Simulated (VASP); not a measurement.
# Be3CdS4 (R-3m) in VASP: single point with PBE

Aim: the single point of Be3CdS4 with PBE.

All numbers are computed with VASP 6.6.1; they aren't measurements. Logs are shortened: lines on timing, memory, paths and dates and some standing lists are left out, and cuts for length are marked.

## 1. The cell of the first run

It takes space group R-3m (No. 166, trigonal). Conventional cell: a = 4.328 Å, b = 4.328 Å, c = 22.881 Å, α = 90.00°, β = 90.00°, γ = 120.00°. Be (site symmetry 3m) has 4 S at 2.01 to 2.53 Å within 2.7 Å. Be (site symmetry -3m) has 8 S at 2.37 to 2.50 Å and 6 Be at 3.17 Å within 3.2 Å. Within 3.8 Å of Cd (site symmetry -3m) lie 8 S at 2.89 to 3.75 Å and 6 Be at 3.12 Å. S (site symmetry 3m) has 4 Be at 2.01 to 2.50 Å and 3 S at 2.50 Å within 2.7 Å. S (site symmetry 3m) has 4 Be at 2.37 to 2.53 Å and 3 Cd at 2.89 Å within 3.1 Å.

The cell was generated, and may not be a known phase.

## 2. Single point, PBE

INCAR

```
SYSTEM = Be3CdS4
PREC = Accurate ; ENCUT = 600
EDIFF = 1E-6 ; ISMEAR = 0
SIGMA = 0.15 ; LREAL = .FALSE.
LASPH = .TRUE. ; NELM = 120
ALGO = Normal ; ISIF = 2
LWAVE = .FALSE. ; LCHARG = .TRUE.
GGA = PE ; LELF = .TRUE.
LVHAR = .TRUE. ; NBANDS = 31
GGA_COMPAT = .FALSE.
```

KPOINTS

```
Automatic mesh
0
G
  3 3 3
  0 0 0
```

POSCAR

```
Be3CdS4
1.0
    2.1640668239      1.2494245633      7.6270743441
   -2.1640668239      1.2494245633      7.6270743441
    0.0000000000     -2.4988491266      7.6270743441
Be Cd S
3 1 4
Direct
    0.2520309981      0.2520309981      0.2520309981
    0.7479690019      0.7479690019      0.7479690019
    0.5000000000      0.5000000000      0.5000000000
    0.0000000000      0.0000000000      0.0000000000
    0.8360182239      0.8360182239      0.8360182239
    0.3965000380      0.3965000380      0.3965000380
    0.1639817761      0.1639817761      0.1639817761
    0.6034999620      0.6034999620      0.6034999620
```

Potentials or basis: VASP PAW PBE potentials, release 64 (Be, Cd, S).

Started as:

```bash
> cat potpaw_PBE.64/Be/POTCAR potpaw_PBE.64/Cd/POTCAR potpaw_PBE.64/S/POTCAR > POTCAR
> mpirun -np 1 vasp_std > vasp.out
```

OUTCAR:

```text
SYSTEM = Be3CdS4
   PREC = Accurate
   ENCUT = 600
   EDIFF = 1E-6
   ISMEAR = 0
   LREAL = .FALSE.
   LASPH = .TRUE.
   NELM = 120
   ISIF = 2
   GGA = PE

 ion  position               nearest neighbor table
   1  0.252  0.252  0.252-   7 2.01   8 2.53   8 2.53   8 2.53
   2  0.748  0.748  0.748-   5 2.01   6 2.53   6 2.53   6 2.53
   3  0.500  0.500  0.500-   6 2.37   8 2.37   7 2.50   5 2.50   7 2.50   7 2.50   5 2.50   5 2.50

   4  0.000  0.000  0.000-   8 2.89   6 2.89   8 2.89   8 2.89   6 2.89   6 2.89
   5  0.836  0.836  0.836-   2 2.01   3 2.50   3 2.50   3 2.50   7 2.50   7 2.50   7 2.50
   6  0.397  0.397  0.397-   3 2.37   2 2.53   2 2.53   2 2.53   4 2.89   4 2.89   4 2.89
   7  0.164  0.164  0.164-   1 2.01   3 2.50   3 2.50   3 2.50   5 2.50   5 2.50   5 2.50
   8  0.603  0.603  0.603-   3 2.37   1 2.53   1 2.53   1 2.53   4 2.89   4 2.89   4 2.89

  LATTYP: Found a trigonal (rhomboedric) cell.
 ALAT       =     8.0259896591
 COS(alpha) =     0.8545967418

  Lattice vectors:

 A1 = (   2.1640668239,   1.2494245633,   7.6270743441)
 A2 = (  -2.1640668239,   1.2494245633,   7.6270743441)
 A3 = (   0.0000000000,  -2.4988491266,   7.6270743441)

Analysis of symmetry for initial positions (statically):
=====================================================================
 Subroutine PRICEL returns:
 Original cell was already a primitive cell.

 Routine SETGRP: Setting up the symmetry group for a
 trigonal (rhombohedral) supercell.

 Subroutine GETGRP returns: Found 12 space group operations
 (whereof 12 operations were pure point group operations)
 out of a pool of 12 trial point group operations.

The static configuration has the point symmetry D_3d.

Analysis of symmetry for dynamics (positions and initial velocities):
=====================================================================
 Subroutine PRICEL returns:
 Original cell was already a primitive cell.

 Routine SETGRP: Setting up the symmetry group for a
 trigonal (rhombohedral) supercell.

 Subroutine GETGRP returns: Found 12 space group operations
 (whereof 12 operations were pure point group operations)
 out of a pool of 12 trial point group operations.

The dynamic configuration has the point symmetry D_3d.

 Subroutine INISYM returns: Found 12 space group operations
 (whereof 12 operations are pure point group operations),
 and found     1 'primitive' translations

[... 93 lines left out ...]
   ISIF   =      2    stress and relaxation
   ISYM   =      2    0-nonsym 1-usesym 2-fastsym
   POTIM  = 0.5000    time-step for ionic-motion
   TEBEG  =    0.0;   TEEND  =   0.0 temperature during run
   PSTRESS=    0.0 pullay stress
   NELECT =      42.0000    total number of electrons
   NUPDOWN=      -1.0000    fix difference up-down
   EMIN   =  10.00;   EMAX   =-10.00  energy-range for DOS
   EFERMI =   0.00;   METHOD = LEGACY
   ISMEAR =     0;   SIGMA  =   0.15  broadening in eV -4-tet -1-fermi 0-gaus
   EFERMI_NEDOS =   21; number of points for ismear=-14 and -15
   IALGO  =     38    algorithm
   IMIX   =      4    mixing-type and parameters
     AMIX     =   0.40;   BMIX     =  1.00
     AMIX_MAG =   1.60;   BMIX_MAG =  1.00
  volume/ion in A,a.u.               =      15.47       104.37
  Fermi-wavevector in a.u.,A,eV,Ry     =   1.141987  2.158043 17.743834  1.304135
  Thomas-Fermi vector in A             =   2.278686
   LORBIT       =      0    0 simple, 1 ext, 2 COOP (PROOUT), +10 PAW based schemes
   GGA     = PE    functional components
   LHFCALC =     F    Hartree Fock is set to
   AEXX    =    0.0000 exact exchange contribution
   IVDW    =     0    specifies the selected vdW correction
   LEPSILON=     F    determine dielectric tensor
   LRPA    =     F    only Hartree local field effects (RPA)
 non-spin polarized calculation
 Gauss-broadening in eV      SIGMA  =   0.15
  energy-cutoff  :      600.00
  volume of cell :      123.73
 maximum number of plane-waves:      4155
   NGX = 33   NGY = 33   NGZ = 33

 number of electron      41.9999998 magnetization

 Free energy of the ion-electron system (eV)
  ---------------------------------------------------
  ext. energy  EPLUGINS =         0.00000000
  ---------------------------------------------------
  free energy    TOTEN  =       -27.72253231 eV

  energy without entropy =      -27.63730211  energy(sigma->0) =      -27.67991721

 E-fermi :   5.8415     XC(G=0): -10.2845

 val. band max:        5.8011082012   @ k =   0.3333   0.3333   0.0000
 cond. band min:       5.8684601761   @ k =  -0.3333   0.3333   0.3333
 fundamental gap:      0.0673519750
 Fermi energy:         5.8414947917

 k-point     1 :       0.0000    0.0000    0.0000
  band No.  band energies     occupation
      1     -10.2165      2.00000
      2      -7.8819      2.00000
      3      -7.7086      2.00000
      4      -4.5742      2.00000
      5      -3.2808      2.00000
      6      -3.2808      2.00000
[... 193 lines left out ...]
     30      10.9701      0.00000
     31      11.3453      0.00000

------------------------ aborting loop because EDIFF is reached ----------------------------------------

  FORCE on cell =-STRESS in cart. coord.  units (eV):
  Direction    XX          YY          ZZ          XY          YZ          ZX
  --------------------------------------------------------------------------------------
  -------------------------------------------------------------------------------------
  Total       -0.1942346     -0.1942346     -0.1016159      0.0000000     -0.0000000      0.0000000
  in kB       -2.5150538     -2.5150538     -1.3157776      0.0000000     -0.0000000      0.0000000
  external PRESSURE =      -2.1152951 kB  Pullay stress =       0.0000000 kB

 VOLUME and BASIS-vectors are now :
 -----------------------------------------------------------------------------
  energy-cutoff  :      600.00
  volume of cell :      123.73
      direct lattice vectors                 reciprocal lattice vectors
     2.164066824  1.249424563  7.627074344     0.231046470  0.133394742  0.043703958
    -2.164066824  1.249424563  7.627074344    -0.231046470  0.133394742  0.043703958
     0.000000000 -2.498849127  7.627074344     0.000000000 -0.266789483  0.043703958

 POSITION                                       TOTAL-FORCE (eV/Angst)
 -----------------------------------------------------------------------------------
      0.00000      0.00000      5.76678         0.000000      0.000000     -0.003879
      0.00000      0.00000     17.11445         0.000000     -0.000000      0.003879
      0.00000      0.00000     11.44061         0.000000     -0.000000      0.000000
      0.00000      0.00000      0.00000         0.000000     -0.000000      0.000000
      0.00000      0.00000     19.12912         0.000000     -0.000000     -0.019572
      0.00000      0.00000      9.07241         0.000000      0.000000      0.014648
      0.00000      0.00000      3.75210         0.000000     -0.000000      0.019572
      0.00000      0.00000     13.80882         0.000000     -0.000000     -0.014648
 -----------------------------------------------------------------------------------
    total drift:                                0.000000      0.000000     -0.000000

  FREE ENERGIE OF THE ION-ELECTRON SYSTEM (eV)
  ---------------------------------------------------
  free  energy   TOTEN  =       -27.7225323057 eV

  energy  without entropy=      -27.6373021119  energy(sigma->0) =      -27.67991721
```

stdout:

```text
POSCAR found type information on POSCAR BeCdS
 POSCAR found :  3 types and       8 ions
 scaLAPACK will be used
 LDA part: xc-table for (Slater+PW92), standard interpolation
 POSCAR, INCAR and KPOINTS ok, starting setup
 FFT: planning ... GRIDC
 FFT: planning ... GRID_SOFT
 FFT: planning ... GRID
 WAVECAR not read
 entering main loop
```

Run time: 3.1 min. Hardware: 1 thread of Intel Xeon 8481C, shared host; peak memory 0.57 GiB.

What came out:

```
Free energy            : -27.7225 eV
Pressure               : -0.2 GPa
Largest force          : 0.020 eV/Å
Band gap on the k mesh : zero (bands 21 and 22 overlap by 1.90 eV)
```

Forces on the atoms (eV/Å):
```
Be   0.000  0.000 -0.004
Be   0.000  0.000  0.004
Be   0.000  0.000  0.000
Cd   0.000  0.000  0.000
S    0.000  0.000 -0.020
S    0.000  0.000  0.015
S    0.000  0.000  0.020
S    0.000  0.000 -0.015
```

Levels at points of the mesh, in eV from the Fermi level:
```csv
k point,band 17,band 18,band 19,band 20,band 21,band 22,band 23,band 24,band 25,band 26
"(0.00, 0.00, 0.00)",-3.29,-2.43,-2.08,-1.86,-1.86,-0.75,-0.41,1.13,1.13,1.76
```

Caveat: the k points lie up to 0.57 Å⁻¹ apart, too coarse for converged energies and pressures of a metal.

The gap in the log of VASP goes by the Fermi energy; the results here count the filled bands.